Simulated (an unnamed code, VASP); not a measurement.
# One calculation of TiO2, two programs

Contents of POSCAR:

```
TiO2
1.0
   -1.8921000000      1.8921000000      4.7573000000
    1.8921000000     -1.8921000000      4.7573000000
    1.8921000000      1.8921000000     -4.7573000000
Ti O
2 4
Direct
    0.0000000000      0.0000000000      0.0000000000
    0.7500000000      0.2500000000      0.5000000000
    0.2081000000      0.2081000000      0.0000000000
    0.9581000000      0.4581000000      0.5000000000
    0.5419000000      0.0419000000      0.5000000000
    0.7919000000      0.7919000000      0.0000000000
```

INCAR.step1

```
SYSTEM = TiO2
PREC     = Accurate       ! precision mode
ENCUT    = 600            ! plane-wave cutoff, eV
ISMEAR   = -1             ! smearing method
SIGMA    = 0.02           ! smearing width, eV
LREAL    = .False.        ! projectors in reciprocal space
LASPH    = .True.         ! aspherical terms in the spheres
NELM     = 80             ! most SCF steps
GGA      = PE             ! functional
ALGO     = Normal         ! electronic algorithm
EDIFF    = 1E-4           ! SCF threshold, eV
LWAVE    = .True.         ! write WAVECAR
LCHARG   = .False.        ! write CHGCAR
```

The input INCAR.step2:

```
SYSTEM = TiO2
PREC     = Accurate       ! precision mode
ENCUT    = 600            ! plane-wave cutoff, eV
EDIFF    = 1E-7           ! SCF threshold, eV
ISMEAR   = -1             ! smearing method
SIGMA    = 0.02           ! smearing width, eV
LREAL    = .False.        ! projectors in reciprocal space
LASPH    = .True.         ! aspherical terms in the spheres
NELM     = 80             ! most SCF steps
ALGO     = Normal         ! electronic algorithm
ISIF     = 3              ! what is computed and relaxed
LWAVE    = .False.        ! write WAVECAR
LCHARG   = .False.        ! write CHGCAR
METAGGA  = R2SCAN         ! meta-GGA
LMIXTAU  = .True.       
IBRION   = 2              ! ionic algorithm
NSW      = 80             ! ionic steps
EDIFFG   = -0.01          ! ionic threshold
ISTART   = 1
```

File KPOINTS:

```
regular mesh
0
Gamma
  8 8 8
  0 0 0
```

Input for the unnamed code:

```yaml
crystal:
  lattice:
    - [-1.8921, 1.8921, 4.7573]
    - [1.8921, -1.8921, 4.7573]
    - [1.8921, 1.8921, -4.7573]
  atoms:
    - { symbol: Ti, position: [0.0, 0.0, 0.0] }
    - { symbol: Ti, position: [0.75, 0.25, 0.5] }
    - { symbol: O, position: [0.2081, 0.2081, 0.0] }
    - { symbol: O, position: [0.9581, 0.4581, 0.5] }
    - { symbol: O, position: [0.5419, 0.0419, 0.5] }
    - { symbol: O, position: [0.7919, 0.7919, 0.0] }
  symmetry: { tolerance: 0.0003 }
hamiltonian:
  xc: r2scan
  pseudopotentials: { kind: paw, paw: { folder: soft_1 } }
basis:
  ecutwfc: 500
magnetization:
  spin_polarized: false
scf:
  occupations: { method: fermi_dirac, width: 0.02 }
kpoints:
  mp_grid: { grid: [8, 8, 8], shift: [0, 0, 0] }
output:
  forces: true
  stress: true
  eigenvalues: true
relax:
  max_steps: 60
  cell: {}
```

Alike in both runs: task relaxation of cell and atoms; functional r2SCAN; k mesh 8 × 8 × 8; occupations fermi-dirac, width 0.02 eV; no spin polarisation.

|  | VASP | unnamed code |
| --- | --- | --- |
| version | VASP 6.6.1 | unnamed code |
| potentials or method | VASP PAW PBE potentials, release 64 (Ti_sv, O) | PAW plane waves |
| plane-wave cutoff (eV) | 600 | 500 |
| valence electrons in the cell | 48 | 48 |

|  | VASP | unnamed code | unnamed code less VASP |
| --- | --- | --- | --- |
| gap on the k mesh at the Fermi level, each at its own relaxed structure (eV) | 2.56 | 2.57 | +0.010 |
| relaxed volume (Å³/atom) | 11.44 | 11.41 | -0.037 |
| relaxed length of the cell vector where the two differ most in proportion (Å) | 5.482 | 5.488 | +0.0061 |

VASP's potentials were made for PBE, not for r2SCAN.

How long it took:

|  | unnamed code | VASP |
| --- | --- | --- |
| wall time | 41 s | not given |
| run on | 2 threads | 1 core |
| processor | Arm Neoverse V2 | virtual AMD Turin |
| launch command | `dft run input.yaml --threads 2 --pin off --max-ram 5632MiB --backend cpu --events-out ev --progress --plain --runs-dir out` | `mpirun -np 1 vasp_std > vasp.out` |

Each run was timed once on a host shared with other jobs, which can slow it. The unnamed code's time covers its whole relaxation, of 5 steps. The unnamed code was a development build. These times show the scale of the cost.
